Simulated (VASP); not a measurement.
Mg2HO2, 10 atoms in the cell. The cell holds a slab with vacuum, 10 atoms: a = 6.589 Å, b = 6.589 Å, c = 18.000 Å, α = 90.00°, β = 90.00°, γ = 120.00°. 

| Property | Result |
| --- | --- |
| Program | VASP 6.6.1 |
| Task | single point |
| Functional | PBE |
| Dispersion | D3(BJ) |
| Potentials or basis | VASP PAW PBE potentials, release 64 (Mg, O, H) |
| Cutoff | 520 eV |
| k mesh | 6 × 6 × 1 |
| Occupations | gaussian, width 0.05 eV |
| Spin | no spin polarisation |
| Dipole correction | yes |
| Further INCAR settings | ALGO = Normal; EDIFF = 1e-06; NBANDS = 28; NELMDL = -8 |

Potentials or basis: VASP PAW PBE potentials, release 64 (Mg, O, H).

The run is started by

```bash
$ cat potpaw_PBE.64/Mg/POTCAR potpaw_PBE.64/O/POTCAR potpaw_PBE.64/H/POTCAR > POTCAR
$ mpirun -np 1 vasp_std > vasp.out
```

Hardware: 1 thread of Oxide Virtual Turin-like Processor, on a shared host.

Problem. How long does it take, and how much memory?

Solution. Wall time 13 min on 1 thread of Oxide Virtual Turin-like Processor, with other jobs on the host, peak memory 0.77 GiB. Counts: scf iterations 27, k points 13.
